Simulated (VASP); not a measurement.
# HfSiO4 (I4_1/amd) in VASP: relaxation of cell and atoms with PBE

Aim: the relaxation of cell and atoms of HfSiO4 with PBE.

Program: VASP 6.6.1. These are calculated values, not measurements. Logs are shortened: lines on timing, memory, paths and dates and some standing lists are left out, and cuts for length are marked.

## 1. The cell of the first run

The structure is tetragonal, space group I4_1/amd (No. 141). The conventional cell has a = 6.553 Å, b = 6.553 Å, c = 5.964 Å, α = 90.00°, β = 90.00°, γ = 90.00°. Within 2.8 Å of Hf (site symmetry -4m2) lie 8 O at 2.10 to 2.26 Å. Si (site symmetry -4m2) has 4 O at 1.62 Å within 2.2 Å. O (site symmetry m) has 1 Si at 1.62 Å and 2 Hf at 2.10 to 2.26 Å within 2.3 Å.

## 2. Relaxation of cell and atoms, PBE

INCAR reads:

```
SYSTEM = HfSiO4
  ALGO = Normal
  EDIFF = 1E-6
  EDIFFG = -0.005
  ENCUT = 600
  GGA = PE
  IBRION = 2
  ISIF = 3
  ISMEAR = 0
  LASPH = .True.
  LCHARG = .False.
  LREAL = .False.
  LWAVE = .False.
  NELM = 80
  NSW = 80
  PREC = Accurate
  SIGMA = 0.01
```

KPOINTS reads:

```
k-points
0
Gamma
  6 6 6
  0 0 0
```

POSCAR reads:

```
HfSiO4
1.0
   -3.2767017000      3.2767017000      2.9822470000
    3.2767017000     -3.2767017000      2.9822470000
    3.2767017000      3.2767017000     -2.9822470000
Hf Si O
2 2 8
Direct
    0.0000000000      0.0000000000      0.0000000000
    0.7500000000      0.2500000000      0.5000000000
    0.2500000000      0.7500000000      0.5000000000
    0.5000000000      0.5000000000      0.0000000000
    0.1340875500      0.3192007700      0.8148867800
    0.0692007700      0.7543139900      0.6851132200
    0.0692007700      0.3840875500      0.3148867800
    0.5043139900      0.3192007700      0.1851132200
    0.6807992300      0.4956860100      0.8148867800
    0.6159124500      0.9307992300      0.6851132200
    0.2456860100      0.9307992300      0.3148867800
    0.6807992300      0.8659124500      0.1851132200
```

Potentials or basis: VASP PAW PBE potentials, release 64 (Hf_pv, Si, O).

The run is started by

```console
cat potpaw_PBE.64/Hf_pv/POTCAR potpaw_PBE.64/Si/POTCAR potpaw_PBE.64/O/POTCAR > POTCAR
mpirun -np 1 vasp_std > vasp.out
```

OUTCAR:

```text
SYSTEM = HfSiO4
   EDIFF = 1E-6
   EDIFFG = -0.005
   ENCUT = 600
   GGA = PE
   IBRION = 2
   ISIF = 3
   ISMEAR = 0
   LASPH = .True.
   LREAL = .False.
   NELM = 80
   NSW = 80
   PREC = Accurate

 ion  position               nearest neighbor table
   1  0.000  0.000  0.000-   7 2.10  10 2.10   6 2.10  11 2.10   5 2.26  12 2.26   8 2.26   9 2.26
                             4 2.98   4 2.98   2 3.60   2 3.60   2 3.60   2 3.60
   2  0.750  0.250  0.500-   5 2.10  12 2.10   9 2.10   8 2.10  10 2.26   7 2.26   6 2.26  11 2.26
                             3 2.98   3 2.98   1 3.60   1 3.60   1 3.60   1 3.60
   3  0.250  0.750  0.500-   6 1.62  11 1.62  10 1.62   7 1.62   2 2.98   2 2.98
   4  0.500  0.500  0.000-   8 1.62   9 1.62   5 1.62  12 1.62   1 2.98   1 2.98
   5  0.134  0.319  0.815-   4 1.62   2 2.10   1 2.26
   6  0.069  0.754  0.685-   3 1.62   1 2.10   2 2.26
   7  0.069  0.384  0.315-   3 1.62   1 2.10   2 2.26
   8  0.504  0.319  0.185-   4 1.62   2 2.10   1 2.26
   9  0.681  0.496  0.815-   4 1.62   2 2.10   1 2.26
  10  0.616  0.931  0.685-   3 1.62   1 2.10   2 2.26
  11  0.246  0.931  0.315-   3 1.62   1 2.10   2 2.26
  12  0.681  0.866  0.185-   4 1.62   2 2.10   1 2.26

  LATTYP: Found a body centered tetragonal cell.
 ALAT       =     6.5534034000
 C/A-ratio  =     0.9101368611

  Lattice vectors:

 A1 = (  -3.2767017000,   3.2767017000,   2.9822470000)
 A2 = (   3.2767017000,  -3.2767017000,   2.9822470000)
 A3 = (   3.2767017000,   3.2767017000,  -2.9822470000)

Analysis of symmetry for initial positions (statically):
=====================================================================
 Subroutine PRICEL returns:
 Original cell was already a primitive cell.

 Routine SETGRP: Setting up the symmetry group for a
 body centered tetragonal supercell.

 Subroutine GETGRP returns: Found 16 space group operations
 (whereof  8 operations were pure point group operations)
 out of a pool of 16 trial point group operations.

The static configuration has the point symmetry D_2d.
 The point group associated with its full space group is D_4h.

Analysis of symmetry for dynamics (positions and initial velocities):
=====================================================================
 Subroutine PRICEL returns:
 Original cell was already a primitive cell.

 Routine SETGRP: Setting up the symmetry group for a
 body centered tetragonal supercell.

 Subroutine GETGRP returns: Found 16 space group operations
 (whereof  8 operations were pure point group operations)
 out of a pool of 16 trial point group operations.

The dynamic configuration has the point symmetry D_2d.
[... 145 lines left out ...]
   GGA     = PE    functional components
   LHFCALC =     F    Hartree Fock is set to
   AEXX    =    0.0000 exact exchange contribution
   IVDW    =     0    specifies the selected vdW correction
   LEPSILON=     F    determine dielectric tensor
   LRPA    =     F    only Hartree local field effects (RPA)
 conjugate gradient relaxation of ions
 non-spin polarized calculation
 Gauss-broadening in eV      SIGMA  =   0.01
  energy-cutoff  :      600.00
  volume of cell :      128.08
 maximum number of plane-waves:      4308
 NGX is ok and might be reduce to    48
   NGX = 21   NGY = 21   NGZ = 21

--------------------------------------- Ionic step        1  -------------------------------------------

 number of electron      76.0000008 magnetization

 Free energy of the ion-electron system (eV)
  ---------------------------------------------------
  ext. energy  EPLUGINS =         0.00000000
  ---------------------------------------------------
  free energy    TOTEN  =      -108.61422852 eV

  energy without entropy =     -108.61422852  energy(sigma->0) =     -108.61422852

------------------------ aborting loop because EDIFF is reached ----------------------------------------

  FORCE on cell =-STRESS in cart. coord.  units (eV):
  Direction    XX          YY          ZZ          XY          YZ          ZX
  --------------------------------------------------------------------------------------
  -------------------------------------------------------------------------------------
  Total        5.0697012      5.0697012      5.3174863      0.0000000      0.0000000      0.0000000
  in kB       63.4184367     63.4184367     66.5180554      0.0000000      0.0000000      0.0000000
  external PRESSURE =      64.4516429 kB  Pullay stress =       0.0000000 kB
[... 119 lines left out ...]
  FREE ENERGIE OF THE ION-ELECTRON SYSTEM (eV)
  ---------------------------------------------------
  free  energy   TOTEN  =      -108.6772750412 eV

  energy  without entropy=     -108.6772750412  energy(sigma->0) =     -108.67727504

[... ionic steps 4 to 10 ...]

--------------------------------------- Ionic step       11  -------------------------------------------

 number of electron      76.0000008 magnetization

------------------------ aborting loop because EDIFF is reached ----------------------------------------
[... 87 lines left out ...]
--------------------------------------- Ionic step       13  -------------------------------------------

 number of electron      76.0000008 magnetization

 Free energy of the ion-electron system (eV)
  ---------------------------------------------------
  ext. energy  EPLUGINS =         0.00000000
  ---------------------------------------------------
  free energy    TOTEN  =      -108.68218710 eV

  energy without entropy =     -108.68218710  energy(sigma->0) =     -108.68218710

 E-fermi :   3.2153     XC(G=0): -10.9912

 val. band max:        3.1349872436   @ k =   0.0000   0.0000   0.0000
 cond. band min:       8.4785580514   @ k =   0.3333   0.3333   0.1667
 fundamental gap:      5.3435708078
 Fermi energy:         3.2153228652

 k-point     1 :       0.0000    0.0000    0.0000
  band No.  band energies     occupation
      1     -26.2547      2.00000
      2     -26.2547      2.00000
      3     -26.1889      2.00000
      4     -26.1791      2.00000
      5     -26.0901      2.00000
      6     -26.0901      2.00000
[... 1141 lines left out ...]
     44      10.2219      0.00000
     45      10.8987      0.00000

 [... further k-points ...]

------------------------ aborting loop because EDIFF is reached ----------------------------------------

  FORCE on cell =-STRESS in cart. coord.  units (eV):
  Direction    XX          YY          ZZ          XY          YZ          ZX
  --------------------------------------------------------------------------------------
  -------------------------------------------------------------------------------------
  Total        0.0023877      0.0023877      0.0085861      0.0000000     -0.0000000      0.0000000
  in kB        0.0290916      0.0290916      0.1046115      0.0000000     -0.0000000      0.0000000
  external PRESSURE =       0.0542649 kB  Pullay stress =       0.0000000 kB
[... 27 lines left out ...]
  FREE ENERGIE OF THE ION-ELECTRON SYSTEM (eV)
  ---------------------------------------------------
  free  energy   TOTEN  =      -108.6821870978 eV

  energy  without entropy=     -108.6821870978  energy(sigma->0) =     -108.68218710

 reached required accuracy - stopping structural energy minimisation
```

OSZICAR:

```text
N       E                     dE             d eps       ncg     rms          rms(c)
DAV:   1     0.536742588604E+03    0.53674E+03   -0.46697E+04  2700   0.185E+03
DAV:   2    -0.932441524161E+02   -0.62999E+03   -0.61831E+03  3428   0.422E+02
[... 102 lines left out ...]
  12 F= -.10868217E+03 E0= -.10868217E+03  d E =-.706844E-05
       N       E                     dE             d eps       ncg     rms          rms(c)
DAV:   1    -0.108682198938E+03   -0.26679E-04   -0.54606E-03  2700   0.417E-01    0.470E-02
DAV:   2    -0.108682191434E+03    0.75035E-05   -0.12927E-04  3065   0.589E-02    0.208E-02
DAV:   3    -0.108682188141E+03    0.32936E-05   -0.75899E-06  3339   0.135E-02    0.104E-02
DAV:   4    -0.108682187062E+03    0.10783E-05   -0.19828E-06  2280   0.855E-03    0.428E-03
DAV:   5    -0.108682187098E+03   -0.35569E-07   -0.47159E-07  1715   0.406E-03
  13 F= -.10868219E+03 E0= -.10868219E+03  d E =-.226538E-04
```

Wall time 25 min (1 thread of Intel Xeon Platinum 8488C (Sapphire Rapids), shared host); peak memory 0.44 GiB.

Results:

```
Free energy                           : -108.6822 eV
Relaxed volume                        : 10.96 Å³/atom
Relaxed cell                          : a = 5.560 Å, b = 5.560 Å, c = 5.560 Å, α = 106.95°, β = 106.95°, γ = 114.65°
Space group after relaxing (to 0.1 Å) : I4_1/amd (No. 141)
Energy gained by relaxing             : 5.7 meV/atom
Ionic steps                           : 13
Pressure after relaxing               : 0.0 GPa
Band gap on the k mesh                : 5.34 eV (least direct gap 5.68 eV)
```

Step by step:
| step | energy change (eV) | largest force (eV/Å) | pressure (GPa) | volume (Å³) |
| --- | --- | --- | --- | --- |
| 1 | 0.0000 | 0.2652 | 6.45 | 128.08 |
| 2 | 0.1077 | 0.8278 | -8.54 | 136.20 |
| 3 | -0.0630 | 0.1890 | 0.31 | 131.06 |
| 4 | -0.0630 | 0.1805 | 0.42 | 131.00 |
| 5 | -0.0651 | 0.1594 | -0.27 | 131.72 |
| 6 | -0.0669 | 0.0423 | 0.00 | 131.43 |
| 7 | -0.0676 | 0.0272 | -0.04 | 131.48 |
| 8 | -0.0678 | 0.0152 | -0.10 | 131.56 |
| 9 | -0.0679 | 0.0158 | -0.07 | 131.54 |
| 10 | -0.0679 | 0.0112 | 0.09 | 131.46 |
| 11 | -0.0679 | 0.0090 | 0.08 | 131.47 |
| 12 | -0.0679 | 0.0094 | -0.05 | 131.52 |
| 13 | -0.0680 | 0.0012 | 0.01 | 131.50 |

Final structure:
```
Hf Si O
1.0
    -3.30929    3.30929    3.00193
     3.30929   -3.30929    3.00193
     3.30929    3.30929   -3.00193
Hf Si O
2 2 8
Cartesian
  0.0000 0.0000 0.0000
  0.0000 3.3093 1.5010
  3.3093 0.0000 1.5010
  0.0000 0.0000 3.0019
  3.3093 2.0865 -1.0905
  4.5320 0.0000 0.4105
  2.0865 0.0000 0.4105
  0.0000 1.2228 1.9114
  2.0865 3.3093 1.0905
  3.3093 1.2228 2.5915
  3.3093 -1.2228 2.5915
  1.2228 0.0000 4.0924
```

Levels at points of the mesh, in eV from the valence-band top:
```
           k point  band 34  band 35  band 36  band 37  band 38  band 39  band 40  band 41  band 42  band 43
(0.00, 0.00, 0.00)    -0.67    -0.58    -0.58    -0.53     0.00     5.70     6.01     6.02     6.12     6.12
(0.50, 0.00, 0.00)    -1.11    -0.94    -0.80    -0.25    -0.21     5.59     5.74     6.47     6.64     6.75
(0.50, 0.50, 0.00)    -0.98    -0.90    -0.90    -0.59    -0.59     5.35     5.35     6.43     6.43     6.44
(0.50, 0.50, 0.50)    -1.29    -1.08    -1.08    -0.88    -0.88     6.17     6.17     6.46     6.46     6.62
```

Caveat: spin-orbit coupling is left out, which moves the levels of the heavy elements. A k mesh can miss the band edges.
